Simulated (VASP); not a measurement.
BeGeSb2: single point with PBEsol

The system is BeGeSb2.

```
CELL_PARAMETERS angstrom
4.14026 0.00000 0.00000
-2.07013 3.58557 0.00000
0.00000 0.00000 6.85998
ATOMIC_POSITIONS crystal
Be 0.33333 0.66667 0.97755
Ge 0.66667 0.33333 0.52153
Sb 0.33333 0.66667 0.34658
Sb 0.66667 0.33333 0.90433
```

```yaml
Program: VASP 6.6.1
Task: single point
Functional: PBEsol
Potentials_or_basis: VASP PAW PBE potentials, release 64 (Be, Ge_d, Sb)
Cutoff: 600 eV
k_mesh: 6 × 6 × 4, shifted
Occupations: fermi-dirac, width 0.02 eV
Spin: no spin polarisation
Dipole_correction: no
Further_INCAR_settings: ALGO = Normal; EDIFF = 1e-06; NBANDS = 21; ISYM = 0
```

- Pressure: -0.8 GPa
- Largest force: 0.243 eV/Å
- Band gap on the k mesh: zero (bands 13 and 14 overlap by 0.42 eV)

Forces on the atoms (eV/Å):
```
Be   0.000  0.000  0.004
Ge   0.000  0.000  0.066
Sb   0.000  0.000 -0.243
Sb   0.000  0.000  0.173
```

Stress tensor (GPa, compression positive):
```
-0.88  0.00  0.00
 0.00 -0.88  0.00
 0.00  0.00 -0.72
```

Levels at points of the mesh, in eV from the Fermi level:
| k point | band 11 | band 12 | band 13 | band 14 | band 15 | band 16 |
| --- | --- | --- | --- | --- | --- | --- |
| (0.08, 0.08, 0.12) | -1.49 | -0.63 | -0.20 | 0.65 | 1.80 | 2.41 |

Wall time 8.2 min on 1 thread of Intel Xeon 8481C, on a shared host, peak memory 0.71 GiB.

Caveat: semilocal functionals underestimate gaps, and a narrow one can read as zero; the PAW data sets were made with another functional, which shifts forces and pressure a little; spin-orbit coupling is left out, which moves the levels of the heavy elements.
